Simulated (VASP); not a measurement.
The system is ScB2P3.

```
CELL_PARAMETERS angstrom
5.37499 0.00000 0.00000
-2.68749 4.65488 0.00000
0.00000 0.00000 3.69593
ATOMIC_POSITIONS crystal
Sc 0.00000 0.00000 0.00000
B 0.66667 0.33333 0.00000
B 0.33333 0.66667 0.00000
P 0.50000 0.00000 0.50000
P 0.50000 0.50000 0.50000
P 0.00000 0.50000 0.50000
```

The cell was generated, and may not be a known phase.

| Quantity | Value |
| --- | --- |
| Program | VASP 6.6.1 |
| Task | relaxation of cell and atoms |
| Functional | PBE |
| Potentials or basis | VASP PAW PBE potentials, release 64 (Sc_sv, B, P) |
| Cutoff | 500 eV |
| k mesh | 4 × 4 × 4 |
| Occupations | gaussian, width 0.2 eV |
| Spin | no spin polarisation |

At the start: pressure -15.7 GPa; volume 15.41 Å³/atom.

Q: Where does the relaxation end?

A: Over 10 steps the energy falls by 397.4 meV/atom and the volume is 12.53 Å³/atom (-18.7 %); space group P6/mmm (No. 191, to 0.1 Å) before and after.

The path:
```
step  energy change (eV)  largest force (eV/Å)  pressure (GPa)  volume (Å³)
   1              0.0000                0.0000          -15.68        92.47
   2             -1.2883                0.0000           -1.84        73.69
   3             -1.3151                0.0000            1.26        71.41
   4             -1.7038                0.0000            3.51        70.57
   5             -2.1624                0.0000           11.43        68.87
   6             -2.2514                0.0000            9.25        70.54
   7             -2.2572                0.0000            8.54        71.14
   8             -2.3489                0.0000            4.32        72.98
   9             -2.3834                0.0000           -0.55        75.47
  10             -2.3841                0.0000            0.01        75.15
```

Final structure:
```yaml
crystal:
  lattice:
    - [5.40712, 0.00000, 0.00000]
    - [-2.70356, 4.68271, 0.00000]
    - [0.00000, 0.00000, 2.96815]
  atoms:
    - { symbol: Sc, position: [0.00000, 0.00000, 0.00000] }
    - { symbol: B, position: [0.66667, 0.33333, 0.00000] }
    - { symbol: B, position: [0.33333, 0.66667, 0.00000] }
    - { symbol: P, position: [0.50000, 0.00000, 0.50000] }
    - { symbol: P, position: [0.50000, 0.50000, 0.50000] }
    - { symbol: P, position: [0.00000, 0.50000, 0.50000] }
```

Caveat: the k points lie up to 0.53 Å⁻¹ apart in the final cell, too coarse for converged energies and pressures of a metal; the volume moved by over 15 % at a fixed basis, so the end points are rough.

Time and hardware: the PBE cell relaxation behind this (6 atoms in its input) took 4.3 min of wall time on one MPI rank of Intel Xeon 8481C. Launch command: `mpirun -np 1 vasp_std > vasp.out`. The host was shared with other jobs, which can slow a run.
